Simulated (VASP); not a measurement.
# Ga2AsP (P3m1) in VASP: settings compared, part 2 of 2

VASP 6.6.1. Earlier steps stand in the parts before.

**3. Single point, HSE06**

Input file POSCAR:

```
Ga2AsP
1.0
    3.9183897704      0.0000000000      0.0000000000
   -1.9591948852      3.3934250831      0.0000000000
    0.0000000000      0.0000000000      6.4588142234
P As Ga
1 1 2
Direct
    0.6666666667      0.3333333333     -0.0001326267
    0.3333333333      0.6666666667      0.4988408442
    0.6666666667      0.3333333333      0.6329185593
    0.3333333333      0.6666666667      0.1183732232
```

Input file INCAR.step1:

```
PREC = Accurate ; ENCUT = 520
EDIFF = 1E-5 ; ISMEAR = 0
SIGMA = 0.01 ; LREAL = F
LASPH = T ; NELM = 100
ALGO = Normal ; ISIF = 2
LWAVE = T ; LCHARG = F
GGA = PE ; NBANDS = 26
```

Input file INCAR.step2:

```
PREC = Accurate ; ENCUT = 520
EDIFF = 1E-6 ; ISMEAR = 0
SIGMA = 0.01 ; LREAL = F
LASPH = T ; NELM = 100
ALGO = Normal ; ISIF = 2
LWAVE = F ; LCHARG = F
GGA = PE ; LHFCALC = T
HFSCREEN = 0.2079 ; PRECFOCK = Normal
ISTART = 1 ; NBANDS = 26
```

Input file KPOINTS:

```
regular mesh
0
Gamma
  6 6 2
```

Potentials or basis: VASP PAW PBE potentials, release 64 (P, As, Ga_d).

Command:

```sh
> cat potpaw_PBE.64/P/POTCAR potpaw_PBE.64/As/POTCAR potpaw_PBE.64/Ga_d/POTCAR > POTCAR
> cp INCAR.step1 INCAR
> mpirun -np 1 vasp_std > vasp.out
> cp INCAR.step2 INCAR
> mpirun -np 1 vasp_std > vasp.out
```

OUTCAR:

```text
PREC = Accurate
   ENCUT = 520
   EDIFF = 1E-6
   ISMEAR = 0
   LREAL = F
   LASPH = T
   NELM = 100
   ISIF = 2
   GGA = PE
   LHFCALC = T
   HFSCREEN = 0.2079
   PRECFOCK = Normal
   ISTART = 1

 ion  position               nearest neighbor table
   1  0.667  0.333  1.000-   3 2.37   4 2.39   4 2.39   4 2.39
[... 604 lines left out ...]

  FORCE on cell =-STRESS in cart. coord.  units (eV):
  Direction    XX          YY          ZZ          XY          YZ          ZX
  --------------------------------------------------------------------------------------
  -------------------------------------------------------------------------------------
  Total        0.2558865      0.2558865      0.1492707      0.0000000      0.0000000      0.0000000
  in kB        4.7737448      4.7737448      2.7847515      0.0000000      0.0000000      0.0000000
  external PRESSURE =       4.1107471 kB  Pullay stress =       0.0000000 kB

 VOLUME and BASIS-vectors are now :
 -----------------------------------------------------------------------------
  energy-cutoff  :      520.00
  volume of cell :       85.88
      direct lattice vectors                 reciprocal lattice vectors
     3.918389770  0.000000000  0.000000000     0.255206873  0.147343757  0.000000000
    -1.959194885  3.393425083  0.000000000     0.000000000  0.294687514  0.000000000
     0.000000000  0.000000000  6.458814223     0.000000000  0.000000000  0.154827181

 POSITION                                       TOTAL-FORCE (eV/Angst)
 -----------------------------------------------------------------------------------
      1.95919      1.13114      6.45796         0.000000      0.000000      0.028343
     -0.00000      2.26228      3.22192        -0.000000      0.000000     -0.009969
      1.95919      1.13114      4.08790         0.000000      0.000000     -0.011873
     -0.00000      2.26228      0.76455        -0.000000     -0.000000     -0.006501
 -----------------------------------------------------------------------------------
    total drift:                               -0.000002     -0.000003     -0.000395

  FREE ENERGIE OF THE ION-ELECTRON SYSTEM (eV)
  ---------------------------------------------------
  free  energy   TOTEN  =       -20.5787687343 eV

  energy  without entropy=      -20.5787687343  energy(sigma->0) =      -20.57876873
```

OSZICAR.step1:

```text
N       E                     dE             d eps       ncg     rms          rms(c)
DAV:   1     0.245382712210E+03    0.24538E+03   -0.17151E+04   730   0.199E+03
DAV:   2     0.115690660076E+02   -0.23381E+03   -0.22396E+03   768   0.433E+02
DAV:   3    -0.167813820778E+02   -0.28350E+02   -0.27952E+02   942   0.124E+02
DAV:   4    -0.176993651890E+02   -0.91798E+00   -0.91461E+00   836   0.229E+01
DAV:   5    -0.177210766559E+02   -0.21711E-01   -0.21699E-01   964   0.334E+00    0.511E+00
DAV:   6    -0.173270347641E+02    0.39404E+00   -0.66702E-01  1038   0.123E+01    0.304E+00
DAV:   7    -0.172831333342E+02    0.43901E-01   -0.31901E-01   824   0.324E+00    0.119E+00
DAV:   8    -0.172844658064E+02   -0.13325E-02   -0.56525E-02   916   0.318E+00    0.173E-01
DAV:   9    -0.172842284321E+02    0.23737E-03   -0.81922E-03   912   0.148E+00    0.811E-02
DAV:  10    -0.172844062686E+02   -0.17784E-03   -0.95217E-04   812   0.247E-01    0.440E-02
DAV:  11    -0.172846094347E+02   -0.20317E-03   -0.29781E-04   862   0.110E-01    0.173E-02
DAV:  12    -0.172846081725E+02    0.12622E-05   -0.24842E-05   776   0.460E-02
   1 F= -.17284608E+02 E0= -.17284608E+02  d E =-.217787E-17
```

It took 42 min on 1 thread of Intel Xeon 6975P-C (Granite Rapids), shared host; peak memory 0.36 GiB.

Results:

```yaml
Free_energy: -20.5788 eV
Pressure: 0.4 GPa
Largest_force: 0.028 eV/Å
Band_gap_on_the_k_mesh: 1.66 eV, direct
```

Forces on the atoms (eV/Å):
```
P    0.000  0.000  0.028
As   0.000  0.000 -0.010
Ga   0.000  0.000 -0.012
Ga   0.000  0.000 -0.007
```

Levels at points of the mesh, in eV from the valence-band top:
| k point | band 16 | band 17 | band 18 | band 19 | band 20 | band 21 |
| --- | --- | --- | --- | --- | --- | --- |
| (0.00, 0.00, 0.00) | -0.31 | 0.00 | 0.00 | 1.66 | 2.00 | 4.26 |
| (0.50, 0.00, 0.00) | -3.11 | -2.71 | -1.37 | 1.97 | 3.36 | 4.42 |
| (0.00, 0.00, 0.50) | -1.20 | -0.51 | -0.51 | 2.27 | 2.78 | 4.89 |
| (0.50, 0.00, 0.50) | -2.61 | -2.30 | -2.11 | 1.98 | 2.19 | 3.46 |

Caveat: the k points lie up to 0.49 Å⁻¹ apart; the PAW data sets were made with another functional, which shifts forces and pressure a little. A k mesh can miss the band edges.

**4. Single point, PBE-based screened hybrid**

POSCAR is that of step 3.

Input file INCAR.step1:

```
SYSTEM = Ga2AsP
  PREC = Accurate
  ENCUT = 520
  EDIFF = 1E-5
  ISMEAR = 0
  SIGMA = 0.01
  LREAL = .False.
  LASPH = .True.
  NELM = 100
  ALGO = Normal
  ISIF = 2
  LWAVE = .True.
  GGA = PE
  NBANDS = 26
```

Input file INCAR.step2:

```
SYSTEM = Ga2AsP
  PREC = Accurate
  ENCUT = 520
  EDIFF = 1E-6
  ISMEAR = 0
  SIGMA = 0.01
  LREAL = .False.
  LASPH = .True.
  NELM = 100
  ALGO = Normal
  ISIF = 2
  LWAVE = .False.
  LCHARG = .True.
  GGA = PE
  LHFCALC = .True.
  AEXX = 0.35
  HFSCREEN = 0.3
  PRECFOCK = Normal
  LELF = .True.
  LVHAR = .True.
  ISTART = 1
  NBANDS = 26
```

Input file KPOINTS:

```
Automatic mesh
0
Gamma
  6 6 2
  0 0 0
```

Command:

```sh
> cat potpaw_PBE.64/P/POTCAR potpaw_PBE.64/As/POTCAR potpaw_PBE.64/Ga_d/POTCAR > POTCAR
> cp INCAR.step1 INCAR
> mpirun -np 1 vasp_std > vasp.out
> cp INCAR.step2 INCAR
> mpirun -np 1 vasp_std > vasp.out
```

Wall time 39 min (1 thread of Intel Xeon 6975P-C (Granite Rapids), shared host); peak memory 0.36 GiB.

It converged, with:

* Free energy: -21.1227 eV
* Pressure: 0.0 GPa
* Largest force: 0.032 eV/Å
* Band gap on the k mesh: 1.76 eV, direct

Forces on the atoms (eV/Å):
```
P    0.000  0.000  0.029
As   0.000  0.000 -0.002
Ga   0.000  0.000 -0.032
Ga   0.000  0.000  0.005
```

Stress tensor (GPa, compression positive):
```
 0.03  0.00  0.00
 0.00  0.03  0.00
 0.00  0.00 -0.15
```

Levels at points of the mesh, in eV from the valence-band top:
```
           k point  band 14  band 15  band 16  band 17  band 18  band 19  band 20  band 21  band 22  band 23
(0.00, 0.00, 0.00)    -1.56    -1.56    -0.31     0.00     0.00     1.76     2.16     4.34     4.34     4.85
(0.50, 0.00, 0.00)    -6.38    -4.65    -3.15    -2.73    -1.38     2.02     3.47     4.47     5.42     6.69
(0.00, 0.00, 0.50)    -4.40    -1.22    -1.22    -0.51    -0.51     2.38     2.90     4.98     4.98     5.45
(0.50, 0.00, 0.50)    -7.39    -2.66    -2.63    -2.32    -2.13     2.06     2.26     3.52     3.85     7.75
```

Caveat: the k points lie up to 0.49 Å⁻¹ apart; the PAW data sets were made with another functional, which shifts forces and pressure a little.

**5. Summary**

```csv
level,k mesh,grid for exact exchange (PRECFOCK),screening parameter,share of exact exchange,gap on the mesh (eV),pressure (GPa),largest force (eV/Å)
PBE,6 × 6 × 4,-,-,-,0.88,2.7,0.07
HSE06,6 × 6 × 2,Normal,0.2079 1/Å,-,1.66,0.4,0.03
PBE-based screened hybrid,6 × 6 × 2,Normal,0.3 1/Å,0.35,1.76,0.0,0.03
```

Alike in all rows: task single point; potentials or basis VASP PAW PBE potentials, release 64 (P, As, Ga_d); no spin polarisation; cell as given; cutoff (eV) 520; smearing gaussian 0.01 eV.

Caveats: some runs use coarse meshes; the PAW data sets were made with another functional, which shifts forces and pressure a little (some runs).

Absolute energies hang on the potentials; compare differences alone.
